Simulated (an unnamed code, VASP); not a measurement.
**Li3Ta2O in VASP and in the unnamed code**

```xyz
6
Lattice="2.4557 1.4178 3.6673 -2.4557 1.4178 3.6673 0.0000 -2.8356 3.6673" Properties=species:S:1:pos:R:3 pbc="T T T"
Li    0.0000    1.4178    3.6673
Li   -1.2279   -0.7089    3.6673
Li    1.2279   -0.7089    3.6673
Ta    0.0000    0.0000    1.3208
Ta    0.0000    0.0000    9.6812
O     0.0000    0.0000    5.5010
```

Alike in both runs: functional PBE; k mesh 12 × 12 × 12; occupations gaussian, width 0.1 eV; no spin polarisation.

The unnamed code relaxed the structure, and its values are those at the end. VASP's run is a single point on that final structure, the one shown.

```csv
,VASP,unnamed code
version,VASP 6.6.1,unnamed code
potentials or method,"VASP PAW PBE potentials, release 64 (Li_sv, Ta_pv, O)","scalar-relativistic, plane waves, PAW"
plane-wave cutoff (eV),520,420
valence electrons in the cell,37,41
```

VASP gave:

- gap on the k mesh at the Fermi level (eV): none
- rms of the force components (eV/Å): 0.007

Which values does the unnamed code return?

gap on the k mesh at the Fermi level (eV): none; rms of the force components (eV/Å): 0.003.

A gap of «none» marks a metal or a gap that the smearing closes. VASP's potentials hold 37 valence electrons a cell and the unnamed code's 41, so a difference there can come from the potentials and not from the codes.

Spin-orbit coupling is off throughout. Noted on VASP's run: the cutoff is under 1.25 times that of the potentials, so the pressure is a little rough.

How long it took:

- unnamed code: 168 s of wall time on 1 thread of an Arm Neoverse N1, started by `dft run input.yaml --threads 1 --pin off --max-ram 2560MiB --backend cpu --events-out ev --progress --plain --runs-dir out`.

Each time is that of a single run on a host shared with other jobs, which can slow it. The unnamed code's time covers its whole relaxation, of 4 steps. The unnamed code was a development build.
